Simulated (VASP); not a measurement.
# ZnS (P6_3mc) in VASP: notebook

ZnS is run at these levels: LDA, PBEsol; tasks: single point, relaxation of cell and atoms.

Everything below comes from runs of VASP 6.6.1. Logs are shortened: lines on timing, memory, paths and dates and some standing lists are left out, and cuts for length are marked.

**1. The cell of the first run**

Symmetry: P6_3mc, No. 186, hexagonal system. Conventional cell: a = 3.782 Å, b = 3.782 Å, c = 6.208 Å, α = 90.00°, β = 90.00°, γ = 120.00°. Zn (site symmetry 3m) has 4 S at 2.32 Å within 3.1 Å. S (site symmetry 3m) has 4 Zn at 2.32 Å within 3.1 Å.

**2. Single point, LDA**

INCAR

```
  ALGO = Normal
  EDIFF = 1E-6
  ENCUT = 520
  GGA = CA
  ISIF = 2
  ISMEAR = 0
  LASPH = True
  LCHARG = False
  LREAL = False
  LWAVE = False
  NBANDS = 26
  NELM = 100
  PREC = Accurate
  SIGMA = 0.02
```

KPOINTS

```
k-points
0
Gamma
  9 9 6
```

POSCAR

```
ZnS
1.0
    3.7818726706      0.0000000000      0.0000000000
   -1.8909363353      3.2751978066      0.0000000000
    0.0000000000      0.0000000000      6.2080862171
Zn S
2 2
Direct
    0.3333333333      0.6666666667      0.0004882067
    0.6666666667      0.3333333333      0.5004882067
    0.3333333333      0.6666666667      0.3745117933
    0.6666666667      0.3333333333      0.8745117933
```

Potentials or basis: VASP PAW LDA potentials, release 64 (Zn, S).

Run with:

```bash
$ cat potpaw_LDA.64/Zn/POTCAR potpaw_LDA.64/S/POTCAR > POTCAR
$ mpirun -np 1 vasp_std > vasp.out
```

OUTCAR:

```text
EDIFF = 1E-6
   ENCUT = 520
   GGA = CA
   ISIF = 2
   ISMEAR = 0
   LASPH = True
   LREAL = False
   NELM = 100
   PREC = Accurate

 ion  position               nearest neighbor table
   1  0.333  0.667  0.000-   4 2.32   4 2.32   4 2.32   3 2.32
   2  0.667  0.333  0.500-   3 2.32   3 2.32   3 2.32   4 2.32
   3  0.333  0.667  0.375-   2 2.32   2 2.32   2 2.32   1 2.32
   4  0.667  0.333  0.875-   1 2.32   1 2.32   1 2.32   2 2.32

  LATTYP: Found a hexagonal cell.
 ALAT       =     3.7818726706
 C/A-ratio  =     1.6415376079

  Lattice vectors:

 A1 = (   3.7818726706,   0.0000000000,   0.0000000000)
 A2 = (  -1.8909363353,   3.2751978066,   0.0000000000)
 A3 = (   0.0000000000,   0.0000000000,   6.2080862171)

Analysis of symmetry for initial positions (statically):
=====================================================================
 Subroutine PRICEL returns:
 Original cell was already a primitive cell.

 Routine SETGRP: Setting up the symmetry group for a
 hexagonal supercell.

 Subroutine GETGRP returns: Found 12 space group operations
 (whereof  6 operations were pure point group operations)
 out of a pool of 24 trial point group operations.

The static configuration has the point symmetry C_3v.
 The point group associated with its full space group is C_6v.

Analysis of symmetry for dynamics (positions and initial velocities):
=====================================================================
 Subroutine PRICEL returns:
 Original cell was already a primitive cell.

 Routine SETGRP: Setting up the symmetry group for a
 hexagonal supercell.

 Subroutine GETGRP returns: Found 12 space group operations
 (whereof  6 operations were pure point group operations)
 out of a pool of 24 trial point group operations.

The dynamic configuration has the point symmetry C_3v.
 The point group associated with its full space group is C_6v.

 Subroutine INISYM returns: Found 12 space group operations
 (whereof  6 operations are pure point group operations),
 and found     1 'primitive' translations

----------------------------------------------------------------------------------------

                                     Primitive cell

  volume of cell :      76.8957

  direct lattice vectors                    reciprocal lattice vectors
     3.781872671  0.000000000  0.000000000     0.264419267  0.152662535  0.000000000
    -1.890936335  3.275197807  0.000000000     0.000000000  0.305325070  0.000000000
     0.000000000  0.000000000  6.208086217     0.000000000  0.000000000  0.161080237

  length of vectors
     3.781872671  3.781872671  6.208086217     0.305325070  0.305325070  0.161080237

  position of ions in fractional coordinates (direct lattice)
     0.333333333  0.666666667  0.000488207
     0.666666667  0.333333333  0.500488207
     0.333333333  0.666666667  0.374511793
     0.666666667  0.333333333  0.874511793

  ion indices of the primitive-cell ions
   primitive index   ion index
                 1           1
                 2           2
                 3           3
                 4           4

----------------------------------------------------------------------------------------

 KPOINTS: k-points

Automatic generation of k-mesh.
 Grid dimensions read from file:
 generate k-points for:    9    9    6

 Generating k-lattice:

  Cartesian coordinates                     Fractional coordinates (reciprocal lattice)
     0.029379919  0.016962504  0.000000000     0.111111111  0.000000000  0.000000000
     0.000000000  0.033925008  0.000000000     0.000000000  0.111111111  0.000000000
     0.000000000  0.000000000  0.026846706     0.000000000  0.000000000  0.166666667

  Length of vectors
     0.033925008  0.033925008  0.026846706

  Shift w.r.t. Gamma in fractional coordinates (k-lattice)
     0.000000000  0.000000000  0.000000000

 Subroutine IBZKPT returns following result:
 ===========================================

 Found     48 irreducible k-points:

 Following reciprocal coordinates:
            Coordinates               Weight
  0.000000  0.000000  0.000000      1.000000
  0.111111  0.000000  0.000000      6.000000
  0.222222  0.000000  0.000000      6.000000
  0.333333  0.000000  0.000000      6.000000
  0.444444  0.000000  0.000000      6.000000
  0.111111  0.111111  0.000000      6.000000
[... 16 lines left out ...]
  0.333333  0.222222  0.166667     24.000000
  0.333333  0.333333  0.166667      4.000000
 [... further k-points ...]
   k-points           NKPTS =     48   k-points in BZ     NKDIM =     48   number of bands    NBANDS=     26
   number of dos      NEDOS =    301   number of ions     NIONS =      4
   total plane-waves  NPLWV =  37632
   dimension x,y,z NGX =    28 NGY =   28 NGZ =   48
   dimension x,y,z NGXF=    56 NGYF=   56 NGZF=   96
   ions per type =               2   2
   NGX,Y,Z   is equivalent  to a cutoff of  12.31, 12.31, 12.85 a.u.
   NGXF,Y,Z  is equivalent  to a cutoff of  24.62, 24.62, 25.71 a.u.
 SYSTEM =  unknown system
   PREC   = accura    normal or accurate (medium, high low for compatibility)
   ISTART =      0    job   : 0-new  1-cont  2-samecut
   ICHARG =      2    charge: 1-file 2-atom 10-const
   ISPIN  =      1    spin polarized calculation?
   LNONCOLLINEAR =      F non collinear calculations
   LSORBIT =      F    spin-orbit coupling
   LASPH  =      T    aspherical Exc in radial PAW
   ENCUT  =  520.0 eV  38.22 Ry    6.18 a.u.   7.03  7.03 11.54*2*pi/ulx,y,z
   NELM   =    100;   NELMIN=  2; NELMDL= -5     # of ELM steps
   EDIFF  = 0.1E-05   stopping-criterion for ELM
   LREAL  =      F    real-space projection
   EDIFFG = 0.1E-04   stopping-criterion for IOM
   NSW    =      0    number of steps for IOM
   IBRION =     -1    ionic relax: 0-MD 1-quasi-New 2-CG
   NFREE  =      0    steps in history (QN), initial steepest desc. (CG)
   ISIF   =      2    stress and relaxation
   ISYM   =      2    0-nonsym 1-usesym 2-fastsym
   POTIM  = 0.5000    time-step for ionic-motion
   TEBEG  =    0.0;   TEEND  =   0.0 temperature during run
   PSTRESS=    0.0 pullay stress
   NELECT =      36.0000    total number of electrons
   NUPDOWN=      -1.0000    fix difference up-down
   EMIN   =  10.00;   EMAX   =-10.00  energy-range for DOS
   EFERMI =   0.00;   METHOD = LEGACY
   ISMEAR =     0;   SIGMA  =   0.02  broadening in eV -4-tet -1-fermi 0-gaus
   EFERMI_NEDOS =   21; number of points for ismear=-14 and -15
   IALGO  =     38    algorithm
   IMIX   =      4    mixing-type and parameters
     AMIX     =   0.40;   BMIX     =  1.00
     AMIX_MAG =   1.60;   BMIX_MAG =  1.00
  volume/ion in A,a.u.               =      19.22       129.73
  Fermi-wavevector in a.u.,A,eV,Ry     =   1.271184  2.402189 21.985759  1.615908
  Thomas-Fermi vector in A             =   2.404130
   LORBIT       =      0    0 simple, 1 ext, 2 COOP (PROOUT), +10 PAW based schemes
   GGA     = CA    functional components
   LHFCALC =     F    Hartree Fock is set to
   AEXX    =    0.0000 exact exchange contribution
   IVDW    =     0    specifies the selected vdW correction
   LEPSILON=     F    determine dielectric tensor
   LRPA    =     F    only Hartree local field effects (RPA)
 non-spin polarized calculation
 Gauss-broadening in eV      SIGMA  =   0.02
  energy-cutoff  :      520.00
  volume of cell :       76.90
 maximum number of plane-waves:      2087
   NGX = 15   NGY = 15   NGZ = 23

 number of electron      35.9999970 magnetization

 Free energy of the ion-electron system (eV)
  ---------------------------------------------------
  ext. energy  EPLUGINS =         0.00000000
  ---------------------------------------------------
  free energy    TOTEN  =       -16.38507080 eV

  energy without entropy =      -16.38507080  energy(sigma->0) =      -16.38507080

 E-fermi :   2.2800     XC(G=0): -10.1522

 val. band max:        2.1943801133   @ k =   0.0000   0.0000   0.0000
 cond. band min:       4.2652413207   @ k =   0.0000   0.0000   0.0000
 fundamental gap:      2.0708612074
 Fermi energy:         2.2800199060

 k-point     1 :       0.0000    0.0000    0.0000
  band No.  band energies     occupation
      1     -11.1272      2.00000
      2     -10.1240      2.00000
      3      -4.4209      2.00000
      4      -4.4033      2.00000
      5      -4.4033      2.00000
      6      -4.3196      2.00000
[... 18 lines left out ...]
     25       9.7813      0.00000
     26      11.2999      0.00000

 k-point     2 :       0.1111    0.0000    0.0000
  band No.  band energies     occupation
      1     -11.0386      2.00000
      2     -10.0741      2.00000
      3      -4.4156      2.00000
      4      -4.3984      2.00000
      5      -4.3863      2.00000
      6      -4.3110      2.00000
[... 18 lines left out ...]
     25      10.1676      0.00000
     26      10.7630      0.00000

 k-point     3 :       0.2222    0.0000    0.0000
  band No.  band energies     occupation
      1     -10.7941      2.00000
      2      -9.9505      2.00000
      3      -4.4232      2.00000
      4      -4.3639      2.00000
      5      -4.3480      2.00000
      6      -4.2683      2.00000
[... 18 lines left out ...]
     25      10.3047      0.00000
     26      11.0045      0.00000

 k-point     4 :       0.3333    0.0000    0.0000
  band No.  band energies     occupation
      1     -10.4633      2.00000
      2      -9.8273      2.00000
      3      -4.4129      2.00000
      4      -4.3226      2.00000
      5      -4.3151      2.00000
      6      -4.1676      2.00000
[... 18 lines left out ...]
     25      10.7380      0.00000
     26      11.8210      0.00000
[... 496 lines left out ...]
      1     -10.2615      2.00000
      2      -9.8215      2.00000
      3      -4.3598      2.00000
      4      -4.3186      2.00000
      5      -4.2415      2.00000
      6      -4.1940      2.00000
[... 18 lines left out ...]
     25      10.5474      0.00000
     26      11.4919      0.00000

 k-point    23 :       0.3333    0.2222    0.1667
  band No.  band energies     occupation
      1     -10.0250      2.00000
      2      -9.8035      2.00000
      3      -4.3706      2.00000
      4      -4.2673      2.00000
      5      -4.1821      2.00000
      6      -4.1094      2.00000
[... 18 lines left out ...]
     25      11.3068      0.00000
     26      12.1172      0.00000

 k-point    24 :       0.3333    0.3333    0.1667
  band No.  band energies     occupation
      1      -9.8703      2.00000
      2      -9.8703      2.00000
      3      -4.3741      2.00000
      4      -4.2086      2.00000
      5      -4.2086      2.00000
      6      -4.0879      2.00000
[... 18 lines left out ...]
     25      12.1812      0.00000
     26      12.1832      0.00000

 [... further k-points ...]
[... 5 lines left out ...]
  --------------------------------------------------------------------------------------
  -------------------------------------------------------------------------------------
  Total       -1.1874599     -1.1874599     -1.1621878      0.0000000      0.0000000      0.0000000
  in kB      -24.7415764    -24.7415764    -24.2150129      0.0000000      0.0000000      0.0000000
  external PRESSURE =     -24.5660552 kB  Pullay stress =       0.0000000 kB

 VOLUME and BASIS-vectors are now :
 -----------------------------------------------------------------------------
  energy-cutoff  :      520.00
  volume of cell :       76.90
      direct lattice vectors                 reciprocal lattice vectors
     3.781872671  0.000000000  0.000000000     0.264419267  0.152662535  0.000000000
    -1.890936335  3.275197807  0.000000000     0.000000000  0.305325070  0.000000000
     0.000000000  0.000000000  6.208086217     0.000000000  0.000000000  0.161080237

 POSITION                                       TOTAL-FORCE (eV/Angst)
 -----------------------------------------------------------------------------------
     -0.00000      2.18347      0.00303         0.000000     -0.000000     -0.007132
      1.89094      1.09173      3.10707        -0.000000      0.000000     -0.007132
     -0.00000      2.18347      2.32500        -0.000000     -0.000000      0.007132
      1.89094      1.09173      5.42904         0.000000      0.000000      0.007132
 -----------------------------------------------------------------------------------
    total drift:                               -0.000000     -0.000000      0.000876

  FREE ENERGIE OF THE ION-ELECTRON SYSTEM (eV)
  ---------------------------------------------------
  free  energy   TOTEN  =       -16.3850707964 eV

  energy  without entropy=      -16.3850707964  energy(sigma->0) =      -16.38507080
```

Wall time 50 s (1 thread of Intel Xeon Platinum 8488C (Sapphire Rapids), shared host); peak memory 0.21 GiB.

Results:

```
Free energy            : -16.3851 eV
Pressure               : -2.5 GPa
Largest force          : 0.007 eV/Å
Band gap on the k mesh : 2.07 eV, direct
```

Forces on the atoms (eV/Å):
```
Zn   0.000  0.000 -0.007
Zn   0.000  0.000 -0.007
S    0.000  0.000  0.007
S    0.000  0.000  0.007
```

**3. Single point, PBEsol**

INCAR

```
SYSTEM = ZnS
  ALGO = Normal
  EDIFF = 1E-6
  ENCUT = 520
  GGA = PS
  ISIF = 2
  ISMEAR = 0
  LASPH = .TRUE.
  LCHARG = .FALSE.
  LREAL = .FALSE.
  LWAVE = .FALSE.
  NBANDS = 26
  NELM = 80
  PREC = Accurate
  SIGMA = 0.02
```

KPOINTS

```
k-points
0
G
  9 9 6
  0 0 0
```

POSCAR

```
ZnS
1.0
    3.7818726708      0.0000000000      0.0000000000
   -1.8909363354      3.2751978068      0.0000000000
    0.0000000000      0.0000000000      6.2080862136
Zn S
2 2
Direct
    0.3333333333      0.6666666667      0.0004882069
    0.6666666667      0.3333333333      0.5004882069
    0.3333333333      0.6666666667      0.3745117931
    0.6666666667      0.3333333333      0.8745117931
```

Potentials or basis: VASP PAW PBE potentials, release 64 (Zn, S).

Run with:

```bash
$ cat potpaw_PBE.64/Zn/POTCAR potpaw_PBE.64/S/POTCAR > POTCAR
$ mpirun -np 1 vasp_std > vasp.out
```

Wall time 78 s (1 thread of Intel Xeon 6975P-C (Granite Rapids), shared host); peak memory 0.23 GiB.

Results (log left out):

```
Free energy            : -15.1673 eV
Pressure               : 0.2 GPa
Largest force          : 0.004 eV/Å
Band gap on the k mesh : 2.16 eV, direct
```

Forces in eV/Å, atoms in the order of the input:
```
Zn   0.000  0.000 -0.004
Zn   0.000  0.000 -0.004
S    0.000  0.000  0.004
S    0.000  0.000  0.004
```

Levels at points of the mesh, in eV from the valence-band top:
| k point | band 16 | band 17 | band 18 | band 19 | band 20 | band 21 |
| --- | --- | --- | --- | --- | --- | --- |
| (0.00, 0.00, 0.00) | -0.09 | 0.00 | 0.00 | 2.16 | 3.03 | 6.21 |
| (0.00, 0.00, 0.50) | -0.49 | -0.49 | -0.49 | 3.51 | 3.51 | 6.67 |

Caveat: the PAW data sets were made with another functional, which shifts forces and pressure a little.

**4. Relaxation of cell and atoms, PBEsol**

This run uses another cell than the first one, of 19.60 Å³/atom, 1.020 times its volume.

INCAR

```
SYSTEM = ZnS
ALGO = Normal
EDIFF = 1E-6
EDIFFG = -0.005
ENCUT = 600
GGA = PS
IBRION = 2
ISIF = 3
ISMEAR = 0
LASPH = .TRUE.
LCHARG = .FALSE.
LREAL = .FALSE.
LWAVE = .FALSE.
NELM = 100
NSW = 100
PREC = Accurate
SIGMA = 0.02
```

KPOINTS is that of step 3.

POSCAR

```
ZnS
1.0
    3.8206924600      0.0000000000      0.0000000000
   -1.9103462300      3.3088167300      0.0000000000
    0.0000000000      0.0000000000      6.2024108700
Zn S
2 2
Direct
    0.3333333300      0.6666666700      0.0000000000
    0.6666666700      0.3333333300      0.5000000000
    0.3333333300      0.6666666700      0.3750000000
    0.6666666700      0.3333333300      0.8750000000
```

Run with:

```bash
$ cat potpaw_PBE.64/Zn/POTCAR potpaw_PBE.64/S/POTCAR > POTCAR
$ mpirun -np 1 vasp_std > vasp.out
```

Wall time 7.2 min (1 thread of Intel Xeon 6975P-C (Granite Rapids), shared host); peak memory 0.27 GiB.

Results (log left out):

| Quantity | Value |
| --- | --- |
| Free energy | -15.1681 eV |
| Relaxed volume | 19.28 Å³/atom |
| Relaxed cell | a = 3.786 Å, b = 3.786 Å, c = 6.213 Å, α = 90.00°, β = 90.00°, γ = 120.00° |
| Space group after relaxing (to 0.05 Å) | P6_3mc (No. 186) |
| Energy gained by relaxing | 1.9 meV/atom |
| Ionic steps | 14 |
| Pressure after relaxing | 0.0 GPa |
| Largest force after relaxing | 0.003 eV/Å |
| Band gap on the k mesh | 2.15 eV, direct |

Forces on the atoms (eV/Å):
```
Zn   0.000  0.000 -0.003
Zn   0.000  0.000 -0.003
S    0.000  0.000  0.003
S    0.000  0.000  0.003
```

The path:
```
step  energy change (eV)  largest force (eV/Å)  pressure (GPa)  volume (Å³)
   1              0.0000                0.0452           -1.28        78.41
   2             -0.0064                0.0373            0.58        76.65
   3             -0.0070                0.0166           -0.07        77.06
   4             -0.0070                0.0207            0.10        76.98
   5             -0.0070                0.0194            0.08        77.01
   6             -0.0072                0.0238            0.10        77.06
   7             -0.0073                0.0287            0.04        77.12
   8             -0.0074                0.0049           -0.17        77.22
   9             -0.0074                0.0103           -0.12        77.20
  10             -0.0074                0.0080            0.00        77.07
  11             -0.0075                0.0014           -0.05        77.11
  12             -0.0075                0.0039            0.04        77.10
  13             -0.0075                0.0019           -0.03        77.11
  14             -0.0075                0.0033            0.00        77.11
```

Final structure:
```
Zn S
1.0
     3.78563    0.00000    0.00000
    -1.89282    3.27846    0.00000
     0.00000    0.00000    6.21268
Zn S
2 2
Direct
  0.33333 0.66667 0.00043
  0.66667 0.33333 0.50043
  0.33333 0.66667 0.37457
  0.66667 0.33333 0.87457
```

Levels at points of the mesh, in eV from the valence-band top:
```csv
k point,band 15,band 16,band 17,band 18,band 19,band 20,band 21,band 22
"(0.00, 0.00, 0.00)",-0.93,-0.09,0.00,0.00,2.15,3.02,6.21,6.21
"(0.00, 0.00, 0.50)",-0.49,-0.49,-0.49,-0.49,3.50,3.50,6.67,6.67
```

Caveat: the PAW data sets were made with another functional, which shifts forces and pressure a little.

**5. Summary**

```tsv
task	level	potentials or basis	cell	cutoff (eV)	gap on the mesh (eV)	pressure (GPa)
single point	LDA	VASP PAW LDA potentials, release 64 (Zn, S)	a = 3.782, b = 3.782, c = 6.208 Å, angles 90.0, 90.0, 120.0°, 4 atoms	520	2.07	-2.5
single point	PBEsol	VASP PAW PBE potentials, release 64 (Zn, S)	a = 3.782, b = 3.782, c = 6.208 Å, angles 90.0, 90.0, 120.0°, 4 atoms	520	2.16	0.2
relaxation of cell and atoms	PBEsol	VASP PAW PBE potentials, release 64 (Zn, S)	relaxed from a = 3.821, b = 3.821, c = 6.202 Å, angles 90.0, 90.0, 120.0°, 4 atoms	600	2.15	0.0
```

Alike in all rows: no spin polarisation; k mesh 9 × 9 × 6; smearing gaussian 0.02 eV.

Caveats: the PAW data sets were made with another functional, which shifts forces and pressure a little (some runs).

Total energies depend on the potentials used, so only differences within one code and one set of settings carry meaning.
